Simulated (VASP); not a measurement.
A run of VASP 6.6.1:

The input INCAR:

```
SYSTEM = CdSnTe2
ALGO = Normal
EDIFF = 1E-7
EDIFFG = -0.02
ENCUT = 500
GGA = PS
GGA_COMPAT = .False.
IBRION = 2
ISIF = 3
ISMEAR = -1
LASPH = .True.
LCHARG = .False.
LREAL = .False.
LWAVE = .False.
NELM = 120
NELMIN = 4
NSW = 80
PREC = Accurate
SIGMA = 0.05
```

File KPOINTS:

```
k-points
0
Gamma
  6 6 6
  0 0 0
```

Contents of POSCAR:

```
CdSnTe2
1.0
    2.2419870000      1.2944117980      7.1076176667
   -2.2419870000      1.2944117980      7.1076176667
    0.0000000000     -2.5888235959      7.1076176667
Cd Sn Te
1 1 2
Direct
    0.0000000000      0.0000000000      0.0000000000
    0.5000000000      0.5000000000      0.5000000000
    0.7455980000      0.7455980000      0.7455980000
    0.2544020000      0.2544020000      0.2544020000
```

Potentials or basis: VASP PAW PBE potentials, release 64 (Cd, Sn_d, Te).

Command:

```sh
$ cat potpaw_PBE.64/Cd/POTCAR potpaw_PBE.64/Sn_d/POTCAR potpaw_PBE.64/Te/POTCAR > POTCAR
$ mpirun -np 1 vasp_std > vasp.out
```

Hardware: 1 thread of Intel(R) Xeon(R) Platinum 8375C CPU @ 2.90GHz (Ice Lake) (shared host).

Problem. Estimate the wall time of this run.

Solution. Run time: 6.6 min on 1 thread of Intel(R) Xeon(R) Platinum 8375C CPU @ 2.90GHz (Ice Lake), on a shared host, peak memory 0.52 GiB. Counts: scf iterations 35, k points 32, ion steps 3.
